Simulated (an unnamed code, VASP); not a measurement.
**One calculation of InAg, two programs**

File INCAR:

```
PREC = Accurate ; ENCUT = 500
EDIFF = 1E-6 ; ISMEAR = 0
SIGMA = 0.15 ; LREAL = F
LASPH = T ; NELM = 120
ALGO = Normal ; ISIF = 2
LWAVE = F ; LCHARG = F
NBANDS = 19 ; GGA_COMPAT = F
```

File KPOINTS:

```
Automatic mesh
0
Gamma
  14 14 14
```

Contents of POSCAR:

```
InAg
1.0
    3.4647886600      0.0000000000      0.0000000000
    0.0000000000      3.4647886600      0.0000000000
    0.0000000000      0.0000000000      3.4647886600
In Ag
1 1
Direct
    0.5000000000      0.4422764216      0.4422764216
    0.0000000000      0.0000000000      0.0000000000
```

Input for the unnamed code:

```yaml
crystal:
  lattice:
    - [3.46478866, 0.0, 0.0]
    - [0.0, 3.46478866, 0.0]
    - [0.0, 0.0, 3.46478866]
  atoms:
    - { symbol: In, position: [0.5, 0.4422764216, 0.4422764216] }
    - { symbol: Ag, position: [0.0, 0.0, 0.0] }
basis:
  ecutwfc: 420
kpoints:
  mp_grid: { grid: [14, 14, 14] }
hamiltonian:
  xc: lda
scf:
  occupations: { method: gaussian, width: 0.15 }
output:
  forces: true
  stress: true
  eigenvalues: true
```

Alike in both runs: task single point; functional LDA; k mesh 14 × 14 × 14; occupations gaussian, width 0.15 eV; no spin polarisation.

|  | VASP | unnamed code |
| --- | --- | --- |
| version | VASP 6.6.1 | unnamed code |
| potentials or method | VASP PAW LDA potentials, release 64 (In_d, Ag), cutoff 500 eV | scalar-relativistic, plane waves, PAW |
| valence electrons in the cell | 24 | 32 |

```tsv
	VASP	unnamed code	unnamed code less VASP
gap on the k mesh at the Fermi level (eV)	none	none	-
pressure (GPa)	-3.5	-3.6	-0.11
traceless stress, the component that is largest in VASP (GPa)	1.77	1.75	-0.018
rms of the force components (eV/Å)	0.308	0.302	-0.0065
```

LDA's correlation is that of Perdew and Zunger in VASP and of Perdew and Wang (1992) in the unnamed code. Atom by atom the forces differ by 0.006 eV/Å (rms over components). A gap of «none» marks a metal or a gap that the smearing closes. VASP's potentials hold 24 valence electrons a cell and the unnamed code's 32, so a difference there can come from the potentials and not from the codes.
